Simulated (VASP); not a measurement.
**Na: relaxation of cell and atoms with PBE**

The system is Na.

```
CELL_PARAMETERS angstrom
-2.10403 2.10403 2.10403
2.10403 -2.10403 2.10403
2.10403 2.10403 -2.10403
ATOMIC_POSITIONS crystal
Na 0.00000 0.00000 0.00000
```

| Item | Value |
| --- | --- |
| Program | VASP 6.6.1 |
| Task | relaxation of cell and atoms |
| Functional | PBE |
| Potentials or basis | VASP PAW PBE potentials, release 64 (Na_pv) |
| Cutoff | 500 eV |
| k mesh | 14 × 14 × 14 |
| Occupations | gaussian, width 0.1 eV |
| Spin | no spin polarisation |
| Dipole correction | no |
| Further INCAR settings | ALGO = Normal; EDIFF = 1e-07; IBRION = 2; EDIFFG = -0.002; NSW = 100; ISIF = 3 |

```
Relaxed volume                        : 36.90 Å³/atom
Relaxed cell                          : a = 3.633 Å, b = 3.633 Å, c = 3.633 Å, α = 109.47°, β = 109.47°, γ = 109.47°
Space group after relaxing (to 0.1 Å) : Im-3m (No. 229)
Energy gained by relaxing             : 0.1 meV/atom
Ionic steps                           : 8
Pressure after relaxing               : 0.0 GPa
Band gap on the k mesh                : zero (an odd number of electrons rules out a gap without spin polarisation)
```

Final structure:
```
Na
1.0
    -2.09733    2.09733    2.09733
     2.09733   -2.09733    2.09733
     2.09733    2.09733   -2.09733
Na
1
Direct
  0.00000 0.00000 0.00000
```

Levels at points of the mesh, in eV from the Fermi level:
```
           k point  band 1  band 2  band 3  band 4  band 5  band 6  band 7
(0.00, 0.00, 0.00)  -24.87  -24.87  -24.87   -3.26   11.79   11.79   11.79
(0.50, 0.00, 0.00)  -24.91  -24.89  -24.87    0.78    1.25    8.25    9.21
(0.50, 0.50, 0.50)  -24.90  -24.90  -24.90    4.55    4.55    4.94    4.94
```

Run time: 110 s on 1 thread of AMD EPYC 7R13, on a shared host, peak memory 0.16 GiB.
